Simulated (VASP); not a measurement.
# HfRu2 (Fd-3m) in VASP: single point with PBEsol

Aim: the single point of HfRu2 with PBEsol.

All numbers are computed with VASP 6.6.1; they aren't measurements. Logs are shortened: lines on timing, memory, paths and dates and some standing lists are left out, and cuts for length are marked.

## Step 1: The cell of the first run

The structure is cubic, space group Fd-3m (No. 227). Conventional cell: a = 7.212 Å, b = 7.212 Å, c = 7.212 Å, α = 90.00°, β = 90.00°, γ = 90.00°. Ru (site symmetry -3m) has 6 Ru at 2.55 Å and 6 Hf at 2.99 Å within 3.4 Å. Hf (site symmetry -43m) has 12 Ru at 2.99 Å and 4 Hf at 3.12 Å within 3.9 Å.

## Step 2: Single point, PBEsol

File INCAR:

```
PREC = Accurate ; ENCUT = 500
EDIFF = 1E-6 ; ISMEAR = -1
SIGMA = 0.1 ; LREAL = False
LASPH = True ; NELM = 120
ALGO = Normal ; ISIF = 2
LWAVE = False ; LCHARG = True
GGA = PS ; LELF = True
LVHAR = True ; NBANDS = 47
GGA_COMPAT = False
```

File KPOINTS:

```
Automatic mesh
0
Gamma
  8 8 8
```

File POSCAR:

```
HfRu2
1.0
    0.0000000000      3.6058850000      3.6058850000
    3.6058850000      0.0000000000      3.6058850000
    3.6058850000      3.6058850000      0.0000000000
Ru Hf
4 2
Direct
    0.6250000000      0.6250000000      0.6250000000
    0.1250000000      0.6250000000      0.6250000000
    0.6250000000      0.6250000000      0.1250000000
    0.6250000000      0.1250000000      0.6250000000
    0.0000000000      0.0000000000      0.0000000000
    0.2500000000      0.2500000000      0.2500000000
```

Potentials or basis: VASP PAW PBE potentials, release 64 (Ru_pv, Hf_pv).

The run is started by

```sh
cat potpaw_PBE.64/Ru_pv/POTCAR potpaw_PBE.64/Hf_pv/POTCAR > POTCAR
mpirun -np 1 vasp_std > vasp.out
```

OUTCAR:

```text
PREC = Accurate
   ENCUT = 500
   EDIFF = 1E-6
   ISMEAR = -1
   LREAL = False
   LASPH = True
   NELM = 120
   ISIF = 2
   GGA = PS

 ion  position               nearest neighbor table
   1  0.625  0.625  0.625-   2 2.55   3 2.55   4 2.55   3 2.55   4 2.55   2 2.55   6 2.99   5 2.99
                             6 2.99   5 2.99   6 2.99   5 2.99
   2  0.125  0.625  0.625-   1 2.55   3 2.55   4 2.55   1 2.55   3 2.55   4 2.55   6 2.99   5 2.99
                             5 2.99   6 2.99   5 2.99   6 2.99
   3  0.625  0.625  0.125-   1 2.55   1 2.55   2 2.55   4 2.55   4 2.55   2 2.55   6 2.99   5 2.99
                             6 2.99   5 2.99   6 2.99   5 2.99
   4  0.625  0.125  0.625-   1 2.55   3 2.55   1 2.55   2 2.55   3 2.55   2 2.55   6 2.99   5 2.99
                             6 2.99   5 2.99   6 2.99   5 2.99
   5  0.000  0.000  0.000-   1 2.99   1 2.99   1 2.99   2 2.99   3 2.99   4 2.99   4 2.99   2 2.99
                             4 2.99   3 2.99   2 2.99   3 2.99   6 3.12   6 3.12   6 3.12   6 3.12
   6  0.250  0.250  0.250-   2 2.99   3 2.99   4 2.99   1 2.99   1 2.99   1 2.99   2 2.99   2 2.99
                             3 2.99   4 2.99   3 2.99   4 2.99   5 3.12   5 3.12   5 3.12   5 3.12

  LATTYP: Found a face centered cubic cell.
 ALAT       =     7.2117700000

  Lattice vectors:

 A1 = (   0.0000000000,   3.6058850000,   3.6058850000)
 A2 = (   3.6058850000,   0.0000000000,   3.6058850000)
 A3 = (   3.6058850000,   3.6058850000,   0.0000000000)

Analysis of symmetry for initial positions (statically):
=====================================================================
 Subroutine PRICEL returns:
 Original cell was already a primitive cell.

 Routine SETGRP: Setting up the symmetry group for a
 face centered cubic supercell.

 Subroutine GETGRP returns: Found 48 space group operations
 (whereof 24 operations were pure point group operations)
 out of a pool of 48 trial point group operations.

The static configuration has the point symmetry T_d .
 The point group associated with its full space group is O_h .

Analysis of symmetry for dynamics (positions and initial velocities):
=====================================================================
 Subroutine PRICEL returns:
 Original cell was already a primitive cell.

 Routine SETGRP: Setting up the symmetry group for a
 face centered cubic supercell.

 Subroutine GETGRP returns: Found 48 space group operations
 (whereof 24 operations were pure point group operations)
 out of a pool of 48 trial point group operations.

The dynamic configuration has the point symmetry T_d .
 The point group associated with its full space group is O_h .

 Subroutine INISYM returns: Found 48 space group operations
 (whereof 24 operations are pure point group operations),
 and found     1 'primitive' translations

----------------------------------------------------------------------------------------

                                     Primitive cell

  volume of cell :      93.7704

  direct lattice vectors                    reciprocal lattice vectors
     0.000000000  3.605885000  3.605885000    -0.138662215  0.138662215  0.138662215
     3.605885000  0.000000000  3.605885000     0.138662215 -0.138662215  0.138662215
     3.605885000  3.605885000  0.000000000     0.138662215  0.138662215 -0.138662215

  length of vectors
     5.099491471  5.099491471  5.099491471     0.240170001  0.240170001  0.240170001

  position of ions in fractional coordinates (direct lattice)
     0.625000000  0.625000000  0.625000000
     0.125000000  0.625000000  0.625000000
     0.625000000  0.625000000  0.125000000
     0.625000000  0.125000000  0.625000000
     0.000000000  0.000000000  0.000000000
     0.250000000  0.250000000  0.250000000

  ion indices of the primitive-cell ions
   primitive index   ion index
                 1           1
                 2           2
                 3           3
                 4           4
                 5           5
                 6           6

----------------------------------------------------------------------------------------

 KPOINTS: Automatic mesh

Automatic generation of k-mesh.
 Grid dimensions read from file:
 generate k-points for:    8    8    8

 Generating k-lattice:

  Cartesian coordinates                     Fractional coordinates (reciprocal lattice)
    -0.017332777  0.017332777  0.017332777     0.125000000  0.000000000  0.000000000
     0.017332777 -0.017332777  0.017332777     0.000000000  0.125000000  0.000000000
     0.017332777  0.017332777 -0.017332777     0.000000000  0.000000000  0.125000000

  Length of vectors
     0.030021250  0.030021250  0.030021250

  Shift w.r.t. Gamma in fractional coordinates (k-lattice)
     0.000000000  0.000000000  0.000000000

 Subroutine IBZKPT returns following result:
 ===========================================

 Found     29 irreducible k-points:

 Following reciprocal coordinates:
            Coordinates               Weight
  0.000000  0.000000  0.000000      1.000000
  0.125000  0.000000  0.000000      8.000000
  0.250000  0.000000  0.000000      8.000000
  0.375000  0.000000  0.000000      8.000000
  0.500000  0.000000  0.000000      4.000000
  0.125000  0.125000  0.000000      6.000000
[... 16 lines left out ...]
  0.500000  0.250000  0.125000     48.000000
 -0.375000  0.250000  0.125000     24.000000
 [... further k-points ...]
   k-points           NKPTS =     29   k-points in BZ     NKDIM =     29   number of bands    NBANDS=     47
   number of dos      NEDOS =    301   number of ions     NIONS =      6
   total plane-waves  NPLWV =  64000
   dimension x,y,z NGX =    40 NGY =   40 NGZ =   40
   dimension x,y,z NGXF=    80 NGYF=   80 NGZF=   80
   ions per type =               4   2
   NGX,Y,Z   is equivalent  to a cutoff of  13.04, 13.04, 13.04 a.u.
   NGXF,Y,Z  is equivalent  to a cutoff of  26.08, 26.08, 26.08 a.u.
 SYSTEM =  unknown system
   PREC   = accura    normal or accurate (medium, high low for compatibility)
   ISTART =      0    job   : 0-new  1-cont  2-samecut
   ICHARG =      2    charge: 1-file 2-atom 10-const
   ISPIN  =      1    spin polarized calculation?
   LNONCOLLINEAR =      F non collinear calculations
   LSORBIT =      F    spin-orbit coupling
   LASPH  =      T    aspherical Exc in radial PAW
   ENCUT  =  500.0 eV  36.75 Ry    6.06 a.u.   9.30  9.30  9.30*2*pi/ulx,y,z
   NELM   =    120;   NELMIN=  2; NELMDL= -5     # of ELM steps
   EDIFF  = 0.1E-05   stopping-criterion for ELM
   LREAL  =      F    real-space projection
[... 7 lines left out ...]
   TEBEG  =    0.0;   TEEND  =   0.0 temperature during run
   PSTRESS=    0.0 pullay stress
   NELECT =      76.0000    total number of electrons
   NUPDOWN=      -1.0000    fix difference up-down
   EMIN   =  10.00;   EMAX   =-10.00  energy-range for DOS
   EFERMI =   0.00;   METHOD = LEGACY
   ISMEAR =    -1;   SIGMA  =   0.10  broadening in eV -4-tet -1-fermi 0-gaus
   EFERMI_NEDOS =   21; number of points for ismear=-14 and -15
   IALGO  =     38    algorithm
   IMIX   =      4    mixing-type and parameters
     AMIX     =   0.40;   BMIX     =  1.00
     AMIX_MAG =   1.60;   BMIX_MAG =  1.00
  volume/ion in A,a.u.               =      15.63       105.47
  Fermi-wavevector in a.u.,A,eV,Ry     =   1.526362  2.884406 31.698586  2.329780
  Thomas-Fermi vector in A             =   2.634406
   LORBIT       =      0    0 simple, 1 ext, 2 COOP (PROOUT), +10 PAW based schemes
   GGA     = PS    functional components
   LHFCALC =     F    Hartree Fock is set to
   AEXX    =    0.0000 exact exchange contribution
   IVDW    =     0    specifies the selected vdW correction
   LEPSILON=     F    determine dielectric tensor
   LRPA    =     F    only Hartree local field effects (RPA)
 non-spin polarized calculation
  energy-cutoff  :      500.00
  volume of cell :       93.77
 maximum number of plane-waves:      2421
 NGX is ok and might be reduce to    40

 number of electron      76.0000017 magnetization

 Free energy of the ion-electron system (eV)
  ---------------------------------------------------
  ext. energy  EPLUGINS =         0.00000000
  ---------------------------------------------------
  free energy    TOTEN  =       -63.84007342 eV

  energy without entropy =      -63.63035927  energy(sigma->0) =      -63.73521634

 E-fermi :   9.7759     XC(G=0): -13.3009

 val. band max:        9.7641757659   @ k =   0.3750   0.1250   0.0000
 cond. band min:       9.7770719627   @ k =   0.5000   0.2500   0.0000
 fundamental gap:      0.0128961967
 Fermi energy:         9.7758520695

 k-point     1 :       0.0000    0.0000    0.0000
  band No.  band energies     occupation
      1     -34.0421      2.00000
      2     -33.3314      2.00000
      3     -33.3314      2.00000
      4     -33.3314      2.00000
      5     -33.1011      2.00000
      6     -33.1011      2.00000
[... 39 lines left out ...]
     46      12.5997      0.00000
     47      12.5997      0.00000

 k-point     2 :       0.1250    0.0000    0.0000
  band No.  band energies     occupation
      1     -34.0090      2.00000
      2     -33.3229      2.00000
      3     -33.3160      2.00000
      4     -33.3160      2.00000
      5     -33.0935      2.00000
      6     -33.0935      2.00000
[... 39 lines left out ...]
     46      12.5252      0.00000
     47      12.5996      0.00000

 k-point     3 :       0.2500    0.0000    0.0000
  band No.  band energies     occupation
      1     -33.9233      2.00000
      2     -33.2917      2.00000
      3     -33.2799      2.00000
      4     -33.2799      2.00000
      5     -33.0642      2.00000
      6     -33.0642      2.00000
[... 39 lines left out ...]
     46      12.6269      0.00000
     47      12.6269      0.00000

 k-point     4 :       0.3750    0.0000    0.0000
  band No.  band energies     occupation
      1     -33.8285      2.00000
      2     -33.2480      2.00000
      3     -33.2480      2.00000
      4     -33.2191      2.00000
      5     -32.9988      2.00000
      6     -32.9988      2.00000
[... 939 lines left out ...]
     46      12.4728      0.00000
     47      12.6725      0.00000

 k-point    23 :       0.5000    0.2500    0.1250
  band No.  band energies     occupation
      1     -33.7439      2.00000
      2     -33.3153      2.00000
      3     -33.1860      2.00000
      4     -33.1716      2.00000
      5     -33.0342      2.00000
      6     -32.9710      2.00000
[... 39 lines left out ...]
     46      12.6529      0.00000
     47      12.7437      0.00000

 k-point    24 :      -0.3750    0.2500    0.1250
  band No.  band energies     occupation
      1     -33.6952      2.00000
      2     -33.3029      2.00000
      3     -33.1665      2.00000
      4     -33.1467      2.00000
      5     -33.0624      2.00000
      6     -32.9359      2.00000
[... 39 lines left out ...]
     46      12.4990      0.00000
     47      12.8398      0.00000

 [... further k-points ...]

------------------------ aborting loop because EDIFF is reached ----------------------------------------

  FORCE on cell =-STRESS in cart. coord.  units (eV):
  Direction    XX          YY          ZZ          XY          YZ          ZX
  --------------------------------------------------------------------------------------
  -------------------------------------------------------------------------------------
  Total        2.0289815      2.0289815      2.0289815      0.0000000     -0.0000000      0.0000000
  in kB       34.6675427     34.6675427     34.6675427      0.0000000     -0.0000000      0.0000000
  external PRESSURE =      34.6675427 kB  Pullay stress =       0.0000000 kB

 VOLUME and BASIS-vectors are now :
 -----------------------------------------------------------------------------
  energy-cutoff  :      500.00
  volume of cell :       93.77
      direct lattice vectors                 reciprocal lattice vectors
     0.000000000  3.605885000  3.605885000    -0.138662215  0.138662215  0.138662215
     3.605885000  0.000000000  3.605885000     0.138662215 -0.138662215  0.138662215
     3.605885000  3.605885000  0.000000000     0.138662215  0.138662215 -0.138662215

 POSITION                                       TOTAL-FORCE (eV/Angst)
 -----------------------------------------------------------------------------------
      4.50736      4.50736      4.50736        -0.000000      0.000000      0.000000
      4.50736      2.70441      2.70441        -0.000000      0.000000      0.000000
      2.70441      2.70441      4.50736        -0.000000      0.000000      0.000000
      2.70441      4.50736      2.70441        -0.000000      0.000000      0.000000
      0.00000      0.00000      0.00000        -0.000000     -0.000000     -0.000000
      1.80294      1.80294      1.80294         0.000000      0.000000      0.000000
 -----------------------------------------------------------------------------------
    total drift:                                0.000000      0.000000      0.000000

  FREE ENERGIE OF THE ION-ELECTRON SYSTEM (eV)
  ---------------------------------------------------
  free  energy   TOTEN  =       -63.8400734167 eV

  energy  without entropy=      -63.6303592654  energy(sigma->0) =      -63.73521634
```

Wall time 2.5 min (1 thread of Intel Xeon (Emerald Rapids), shared host); peak memory 0.29 GiB.

Results:

```
Free energy            : -63.8401 eV
Pressure               : 3.5 GPa
Band gap on the k mesh : zero (bands 38 and 39 overlap by 0.37 eV)
```

Levels at points of the mesh, in eV from the Fermi level:
```tsv
k point	band 36	band 37	band 38	band 39	band 40	band 41
(0.00, 0.00, 0.00)	-0.21	-0.21	-0.21	-0.20	-0.20	-0.20
(0.50, 0.00, 0.00)	-0.41	-0.37	0.17	0.17	0.63	0.63
(0.50, 0.50, 0.00)	-2.21	-0.20	-0.20	-0.15	-0.15	0.26
```

Caveat: the cell stands under pressure; the PAW data sets were made with another functional, which shifts forces and pressure a little; spin-orbit coupling is left out, which moves the levels of the heavy elements.
